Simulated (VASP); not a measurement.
# CdTe (gw) (R3m) in VASP: notebook

The runs below take CdTe (gw) through single point, with PBEsol.

Program: VASP 6.6.1. These are calculated values, not measurements. Logs are shortened: lines on timing, memory, paths and dates and some standing lists are left out, and cuts for length are marked.

## Step 1: The cell of the first run

The structure is trigonal, space group R3m (No. 160). Conventional cell: a = 4.635 Å, b = 4.635 Å, c = 11.149 Å, α = 90.00°, β = 90.00°, γ = 120.00°. Cd (site symmetry 3m) has 4 Te at 2.81 to 2.82 Å within 3.7 Å. Within 3.7 Å of Te (site symmetry 3m) lie 4 Cd at 2.81 to 2.82 Å.

## Step 2: Single point, PBEsol

Contents of INCAR:

```
SYSTEM = CdTe
PREC = Accurate
ENCUT = 500
EDIFF = 1E-6
ISMEAR = 0
SIGMA = 0.01
LREAL = .FALSE.
LASPH = .TRUE.
NELM = 120
ALGO = Normal
ISIF = 2
LWAVE = .FALSE.
LCHARG = .FALSE.
GGA = PS
NBANDS = 16
GGA_COMPAT = .FALSE.
```

Contents of KPOINTS:

```
regular mesh
0
G
  3 3 3
  0 0 0
```

Contents of POSCAR:

```
CdTe
1.0
   -0.0395342375      3.2381931510      3.2381931510
    3.2381931510     -0.0395342375      3.2381931510
    3.2381931510      3.2381931510     -0.0395342375
Cd Te
1 1
Direct
   -0.0012312619     -0.0012312619     -0.0012312619
    0.2512312619      0.2512312619      0.2512312619
```

Potentials or basis: VASP PAW PBE potentials, release 64 (Cd, Te).

Command:

```console
cat potpaw_PBE.64/Cd/POTCAR potpaw_PBE.64/Te/POTCAR > POTCAR
mpirun -np 1 vasp_std > vasp.out
```

OUTCAR:

```text
SYSTEM = CdTe
   PREC = Accurate
   ENCUT = 500
   EDIFF = 1E-6
   ISMEAR = 0
   LREAL = .FALSE.
   LASPH = .TRUE.
   NELM = 120
   ISIF = 2
   GGA = PS

 ion  position               nearest neighbor table
   1  0.999  0.999  0.999-   2 2.81   2 2.82   2 2.82   2 2.82
   2  0.251  0.251  0.251-   1 2.81   1 2.82   1 2.82   1 2.82

  LATTYP: Found a trigonal (rhomboedric) cell.
 ALAT       =     4.5796673157
 COS(alpha) =     0.4877549157

  Lattice vectors:

 A1 = (  -0.0395342375,   3.2381931510,   3.2381931510)
 A2 = (   3.2381931510,  -0.0395342375,   3.2381931510)
 A3 = (   3.2381931510,   3.2381931510,  -0.0395342375)

Analysis of symmetry for initial positions (statically):
=====================================================================
 Subroutine PRICEL returns:
 Original cell was already a primitive cell.

 Routine SETGRP: Setting up the symmetry group for a
 trigonal (rhombohedral) supercell.

 Subroutine GETGRP returns: Found  6 space group operations
 (whereof  6 operations were pure point group operations)
 out of a pool of 12 trial point group operations.

The static configuration has the point symmetry C_3v.

Analysis of symmetry for dynamics (positions and initial velocities):
=====================================================================
 Subroutine PRICEL returns:
 Original cell was already a primitive cell.

 Routine SETGRP: Setting up the symmetry group for a
 trigonal (rhombohedral) supercell.

 Subroutine GETGRP returns: Found  6 space group operations
 (whereof  6 operations were pure point group operations)
 out of a pool of 12 trial point group operations.

The dynamic configuration has the point symmetry C_3v.

 Subroutine INISYM returns: Found  6 space group operations
 (whereof  6 operations are pure point group operations),
 and found     1 'primitive' translations

----------------------------------------------------------------------------------------

                                     Primitive cell

  volume of cell :      69.1543

  direct lattice vectors                    reciprocal lattice vectors
    -0.039534237  3.238193151  3.238193151    -0.151607810  0.153481626  0.153481626
     3.238193151 -0.039534237  3.238193151     0.153481626 -0.151607810  0.153481626
     3.238193151  3.238193151 -0.039534237     0.153481626  0.153481626 -0.151607810

  length of vectors
     4.579667316  4.579667316  4.579667316     0.264760547  0.264760547  0.264760547

  position of ions in fractional coordinates (direct lattice)
     0.998768738  0.998768738  0.998768738
     0.251231262  0.251231262  0.251231262

  ion indices of the primitive-cell ions
   primitive index   ion index
                 1           1
                 2           2

----------------------------------------------------------------------------------------

 KPOINTS: regular mesh

Automatic generation of k-mesh.
 Grid dimensions read from file:
 generate k-points for:    3    3    3

 Generating k-lattice:

  Cartesian coordinates                     Fractional coordinates (reciprocal lattice)
    -0.050535937  0.051160542  0.051160542     0.333333333  0.000000000  0.000000000
     0.051160542 -0.050535937  0.051160542     0.000000000  0.333333333  0.000000000
     0.051160542  0.051160542 -0.050535937     0.000000000  0.000000000  0.333333333

  Length of vectors
     0.088253516  0.088253516  0.088253516

  Shift w.r.t. Gamma in fractional coordinates (k-lattice)
     0.000000000  0.000000000  0.000000000

 Subroutine IBZKPT returns following result:
 ===========================================

 Found      6 irreducible k-points:

 Following reciprocal coordinates:
            Coordinates               Weight
  0.000000  0.000000  0.000000      1.000000
  0.333333  0.000000 -0.000000      6.000000
  0.333333  0.333333 -0.000000      6.000000
 -0.333333  0.333333  0.000000      6.000000
  0.333333  0.333333  0.333333      2.000000
 -0.333333  0.333333  0.333333      6.000000
   k-points           NKPTS =      6   k-points in BZ     NKDIM =      6   number of bands    NBANDS=     16
   number of dos      NEDOS =    301   number of ions     NIONS =      2
   total plane-waves  NPLWV =  46656
   dimension x,y,z NGX =    36 NGY =   36 NGZ =   36
   dimension x,y,z NGXF=    72 NGYF=   72 NGZF=   72
   ions per type =               1   1
   NGX,Y,Z   is equivalent  to a cutoff of  13.07, 13.07, 13.07 a.u.
   NGXF,Y,Z  is equivalent  to a cutoff of  26.14, 26.14, 26.14 a.u.
 SYSTEM =  CdTe
   PREC   = accura    normal or accurate (medium, high low for compatibility)
   ISTART =      0    job   : 0-new  1-cont  2-samecut
   ICHARG =      2    charge: 1-file 2-atom 10-const
   ISPIN  =      1    spin polarized calculation?
   LNONCOLLINEAR =      F non collinear calculations
   LSORBIT =      F    spin-orbit coupling
   LASPH  =      T    aspherical Exc in radial PAW
   ENCUT  =  500.0 eV  36.75 Ry    6.06 a.u.   8.35  8.35  8.35*2*pi/ulx,y,z
   NELM   =    120;   NELMIN=  2; NELMDL= -5     # of ELM steps
   EDIFF  = 0.1E-05   stopping-criterion for ELM
   LREAL  =      F    real-space projection
   EDIFFG = 0.1E-04   stopping-criterion for IOM
   NSW    =      0    number of steps for IOM
   IBRION =     -1    ionic relax: 0-MD 1-quasi-New 2-CG
   NFREE  =      0    steps in history (QN), initial steepest desc. (CG)
   ISIF   =      2    stress and relaxation
   ISYM   =      2    0-nonsym 1-usesym 2-fastsym
   POTIM  = 0.5000    time-step for ionic-motion
   TEBEG  =    0.0;   TEEND  =   0.0 temperature during run
   PSTRESS=    0.0 pullay stress
   NELECT =      18.0000    total number of electrons
   NUPDOWN=      -1.0000    fix difference up-down
   EMIN   =  10.00;   EMAX   =-10.00  energy-range for DOS
   EFERMI =   0.00;   METHOD = LEGACY
   ISMEAR =     0;   SIGMA  =   0.01  broadening in eV -4-tet -1-fermi 0-gaus
   EFERMI_NEDOS =   21; number of points for ismear=-14 and -15
   IALGO  =     38    algorithm
   IMIX   =      4    mixing-type and parameters
     AMIX     =   0.40;   BMIX     =  1.00
     AMIX_MAG =   1.60;   BMIX_MAG =  1.00
  volume/ion in A,a.u.               =      34.58       233.34
  Fermi-wavevector in a.u.,A,eV,Ry     =   1.045264  1.975262 14.865406  1.092577
  Thomas-Fermi vector in A             =   2.180052
   LORBIT       =      0    0 simple, 1 ext, 2 COOP (PROOUT), +10 PAW based schemes
   GGA     = PS    functional components
   LHFCALC =     F    Hartree Fock is set to
   AEXX    =    0.0000 exact exchange contribution
   IVDW    =     0    specifies the selected vdW correction
   LEPSILON=     F    determine dielectric tensor
   LRPA    =     F    only Hartree local field effects (RPA)
 non-spin polarized calculation
 Gauss-broadening in eV      SIGMA  =   0.01
  energy-cutoff  :      500.00
  volume of cell :       69.15
 maximum number of plane-waves:      1783
 NGX is ok and might be reduce to    36
   NGX = 17   NGY = 17   NGZ = 17

 number of electron      18.0000002 magnetization

 Free energy of the ion-electron system (eV)
  ---------------------------------------------------
  ext. energy  EPLUGINS =         0.00000000
  ---------------------------------------------------
  free energy    TOTEN  =        -5.23001502 eV

  energy without entropy =       -5.23001502  energy(sigma->0) =       -5.23001502

 E-fermi :   2.2803     XC(G=0):  -8.6668

 val. band max:        2.2111396153   @ k =   0.0000   0.0000   0.0000
 cond. band min:       2.7245762028   @ k =   0.0000   0.0000   0.0000
 fundamental gap:      0.5134365875
 Fermi energy:         2.2803413802

 k-point     1 :       0.0000    0.0000    0.0000
  band No.  band energies     occupation
      1      -8.9525      2.00000
      2      -6.1458      2.00000
      3      -6.1458      2.00000
      4      -6.1420      2.00000
      5      -5.8993      2.00000
      6      -5.8993      2.00000
      7       2.1224      2.00000
      8       2.1224      2.00000
      9       2.2111      2.00000
     10       2.7246      0.00000
     11       6.5945      0.00000
     12       6.5945      0.00000
     13       6.7610      0.00000
     14       9.4101      0.00000
     15      11.4227      0.00000
     16      11.4227      0.00000

 k-point     2 :       0.3333    0.0000   -0.0000
  band No.  band energies     occupation
      1      -8.6603      2.00000
      2      -6.0964      2.00000
      3      -6.0962      2.00000
      4      -5.8982      2.00000
      5      -5.8950      2.00000
      6      -5.7953      2.00000
      7      -1.4597      2.00000
      8       1.5275      2.00000
      9       1.6041      2.00000
     10       3.9662      0.00000
     11       7.2669      0.00000
     12       7.3048      0.00000
     13       8.2407      0.00000
     14      10.0667      0.00000
     15      10.8166      0.00000
     16      11.0383      0.00000

 k-point     3 :       0.3333    0.3333   -0.0000
  band No.  band energies     occupation
      1      -8.5651      2.00000
      2      -6.0320      2.00000
      3      -6.0302      2.00000
      4      -5.9840      2.00000
      5      -5.8770      2.00000
      6      -5.7038      2.00000
      7      -1.3506      2.00000
      8       0.6185      2.00000
      9       0.7166      2.00000
     10       4.7568      0.00000
     11       5.1907      0.00000
     12       9.2896      0.00000
     13       9.5097      0.00000
     14       9.5834      0.00000
     15      12.3371      0.00000
     16      13.8911      0.00000

 k-point     4 :      -0.3333    0.3333    0.0000
  band No.  band energies     occupation
      1      -8.4767      2.00000
      2      -6.0473      2.00000
      3      -6.0301      2.00000
      4      -5.9263      2.00000
      5      -5.8936      2.00000
      6      -5.4090      2.00000
      7      -2.0010      2.00000
      8      -0.4581      2.00000
      9       0.8859      2.00000
     10       5.1451      0.00000
     11       7.0881      0.00000
     12       8.8764      0.00000
     13       9.0286      0.00000
     14       9.4552      0.00000
     15      11.0974      0.00000
     16      14.1484      0.00000

 k-point     5 :       0.3333    0.3333    0.3333
  band No.  band energies     occupation
      1      -8.6503      2.00000
      2      -6.0967      2.00000
      3      -6.0967      2.00000
      4      -5.8957      2.00000
      5      -5.8957      2.00000
      6      -5.7787      2.00000
      7      -1.3874      2.00000
      8       1.4986      2.00000
      9       1.4986      2.00000
     10       3.8277      0.00000
     11       7.2052      0.00000
     12       7.2052      0.00000
     13       8.2978      0.00000
     14       9.9924      0.00000
     15      10.9039      0.00000
     16      10.9039      0.00000

 k-point     6 :      -0.3333    0.3333    0.3333
  band No.  band energies     occupation
      1      -8.4721      2.00000
      2      -6.0509      2.00000
      3      -6.0282      2.00000
      4      -5.9235      2.00000
      5      -5.8952      2.00000
      6      -5.3934      2.00000
      7      -1.9835      2.00000
      8      -0.4346      2.00000
      9       0.7988      2.00000
     10       5.0028      0.00000
     11       7.1930      0.00000
     12       8.8532      0.00000
     13       8.9650      0.00000
     14       9.5466      0.00000
     15      10.9973      0.00000
     16      14.1305      0.00000

------------------------ aborting loop because EDIFF is reached ----------------------------------------

  FORCE on cell =-STRESS in cart. coord.  units (eV):
  Direction    XX          YY          ZZ          XY          YZ          ZX
  --------------------------------------------------------------------------------------
  -------------------------------------------------------------------------------------
  Total        0.2214283      0.2214283      0.2214283      0.0905944      0.0905944      0.0905944
  in kB        5.1300851      5.1300851      5.1300851      2.0989045      2.0989045      2.0989045
  external PRESSURE =       5.1300851 kB  Pullay stress =       0.0000000 kB

 VOLUME and BASIS-vectors are now :
 -----------------------------------------------------------------------------
  energy-cutoff  :      500.00
  volume of cell :       69.15
      direct lattice vectors                 reciprocal lattice vectors
    -0.039534237  3.238193151  3.238193151    -0.151607810  0.153481626  0.153481626
     3.238193151 -0.039534237  3.238193151     0.153481626 -0.151607810  0.153481626
     3.238193151  3.238193151 -0.039534237     0.153481626  0.153481626 -0.151607810

 POSITION                                       TOTAL-FORCE (eV/Angst)
 -----------------------------------------------------------------------------------
      6.42893      6.42893      6.42893         0.004567      0.004567      0.004567
      1.61714      1.61714      1.61714        -0.004567     -0.004567     -0.004567
 -----------------------------------------------------------------------------------
    total drift:                               -0.000173     -0.000173     -0.000173

  FREE ENERGIE OF THE ION-ELECTRON SYSTEM (eV)
  ---------------------------------------------------
  free  energy   TOTEN  =        -5.2300150196 eV

  energy  without entropy=       -5.2300150196  energy(sigma->0) =       -5.23001502
```

Run time: 20 s. Hardware: 1 thread of Intel Xeon 8259CL, shared host; peak memory 0.2 GiB.

What came out:

```
Free energy            : -5.2300 eV
Pressure               : 0.5 GPa
Largest force          : 0.008 eV/Å
Band gap on the k mesh : 0.51 eV, direct
```

Forces in eV/Å, atoms in the order of the input:
```
Cd   0.005  0.005  0.005
Te  -0.005 -0.005 -0.005
```

Levels at points of the mesh, in eV from the valence-band top:
```csv
k point,band 5,band 6,band 7,band 8,band 9,band 10,band 11,band 12,band 13,band 14
"(0.00, 0.00, 0.00)",-8.11,-8.11,-0.09,-0.09,0.00,0.51,4.38,4.38,4.55,7.20
```

Caveat: the k points lie up to 0.55 Å⁻¹ apart; the PAW data sets were made with another functional, which shifts forces and pressure a little; spin-orbit coupling is left out, which moves the levels of the heavy elements. Expect the measured gap to be larger: semilocal functionals such as PBEsol lack the derivative discontinuity.

## Step 3: Single point, PBEsol

Contents of INCAR:

```
ALGO = Normal
EDIFF = 1E-6
ENCUT = 500
GGA = PS
GGA_COMPAT = F
ISIF = 2
ISMEAR = 0
LASPH = T
LCHARG = T
LELF = T
LREAL = F
LVHAR = T
LWAVE = F
NBANDS = 16
NELM = 120
PREC = Accurate
SIGMA = 0.01
```

Contents of KPOINTS:

```
k-points
0
Gamma
  3 3 3
```

POSCAR is that of step 2.

Potentials or basis: VASP PAW PBE potentials, release 64 (Cd, Te).

Command:

```console
cat potpaw_PBE.64/Cd/POTCAR potpaw_PBE.64/Te/POTCAR > POTCAR
mpirun -np 1 vasp_std > vasp.out
```

It took 23 s on 1 thread of Intel Xeon 8259CL, shared host; peak memory 0.2 GiB.

It converged, with:

```yaml
Free_energy: -5.2300 eV
Pressure: 0.5 GPa
Largest_force: 0.008 eV/Å
Band_gap_on_the_k_mesh: 0.51 eV, direct
```

Forces in eV/Å, atoms in the order of the input:
```
Cd   0.005  0.005  0.005
Te  -0.005 -0.005 -0.005
```

Stress tensor (GPa, compression positive):
```
0.51 0.21 0.21
0.21 0.51 0.21
0.21 0.21 0.51
```

Levels at points of the mesh, in eV from the valence-band top:
| k point | band 5 | band 6 | band 7 | band 8 | band 9 | band 10 | band 11 | band 12 | band 13 | band 14 |
| --- | --- | --- | --- | --- | --- | --- | --- | --- | --- | --- |
| (0.00, 0.00, 0.00) | -8.11 | -8.11 | -0.09 | -0.09 | 0.00 | 0.51 | 4.38 | 4.38 | 4.55 | 7.20 |

Caveat: the k points lie up to 0.55 Å⁻¹ apart; the PAW data sets were made with another functional, which shifts forces and pressure a little; spin-orbit coupling is left out, which moves the levels of the heavy elements. Expect the measured gap to be larger: semilocal functionals such as PBEsol lack the derivative discontinuity.
